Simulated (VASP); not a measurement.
Ni: relaxation of cell and atoms with LDA

Ni:

```
CELL_PARAMETERS angstrom
0.00000 1.76194 1.76194
1.76194 0.00000 1.76194
1.76194 1.76194 0.00000
ATOMIC_POSITIONS crystal
Ni 0.00000 0.00000 0.00000
```

| Quantity | Value |
| --- | --- |
| Program | VASP 6.6.1 |
| Task | relaxation of cell and atoms |
| Functional | LDA |
| Potentials or basis | VASP PAW LDA potentials, release 64 (Ni) |
| Cutoff | 600 eV |
| k mesh | 8 × 8 × 8 |
| Occupations | gaussian, width 0.05 eV |
| Spin | collinear spin, ferromagnetic start |
| Starting moments | [1.5] μB |
| Dipole correction | no |
| Further INCAR settings | ALGO = Normal; EDIFF = 1e-07; IBRION = 2; EDIFFG = -0.02; NSW = 80; ISIF = 3 |

```
Relaxed volume                                        : 10.04 Å³/atom
Relaxed cell                                          : a = 2.422 Å, b = 2.422 Å, c = 2.422 Å, α = 60.00°, β = 60.00°, γ = 60.00°
Space group after relaxing (to 0.1 Å)                 : Fm-3m (No. 225)
Energy gained by relaxing                             : 53.4 meV/atom
Ionic steps                                           : 4
Pressure after relaxing                               : 0.1 GPa
Net moment                                            : 0.70 μB per cell
Site moments                                          : Ni +0.70 μB
Valence electrons inside the program's atomic spheres : Ni 9.47
```

The path:
| step | energy change (eV) | largest force (eV/Å) | pressure (GPa) | volume (Å³) |
| --- | --- | --- | --- | --- |
| 1 | 0.0000 | 0.0000 | -17.55 | 10.94 |
| 2 | 0.0224 | 0.0000 | 29.78 | 9.15 |
| 3 | -0.0533 | 0.0000 | -0.35 | 10.06 |
| 4 | -0.0534 | 0.0000 | 0.06 | 10.04 |

Final structure:
```cif
data_structure
_symmetry_space_group_name_H-M 'P 1'
_symmetry_Int_Tables_number 1
_cell_length_a 2.4217
_cell_length_b 2.4217
_cell_length_c 2.4217
_cell_angle_alpha 60.000
_cell_angle_beta 60.000
_cell_angle_gamma 60.000
_cell_volume 10.04
loop_
_atom_site_label
_atom_site_type_symbol
_atom_site_fract_x
_atom_site_fract_y
_atom_site_fract_z
_atom_site_occupancy
Ni1 Ni 0.00000 0.00000 0.00000 1
```

Levels at points of the mesh, in eV from the Fermi level:
Spin up:
```
           k point  band 3  band 4  band 5  band 6  band 7  band 8
(0.00, 0.00, 0.00)   -2.60   -2.60   -1.33   -1.33   24.46   28.85
(0.50, 0.00, 0.00)   -2.62   -0.54   -0.54   -0.40    6.29   22.95
(0.50, 0.50, 0.00)   -0.52   -0.36   -0.36    2.51   10.00   15.53
```
Spin down:
```
           k point  band 2  band 3  band 4  band 5  band 6  band 7  band 8  band 9
(0.00, 0.00, 0.00)   -1.91   -1.91   -1.91   -0.66   -0.66   24.48   28.93   28.93
(0.50, 0.00, 0.00)   -1.98   -1.98   -0.33    0.21    0.21    6.74   22.95   26.14
(0.50, 0.50, 0.00)   -4.03    0.17    0.43    0.43    2.60   10.34   15.65   15.65
```

Run time: 20 s on 1 thread of Intel Xeon 8481C (shared host), peak memory 0.13 GiB.

Caveat: the k points lie up to 0.40 Å⁻¹ apart in the final cell. LDA usually gives volumes a few per cent too small.
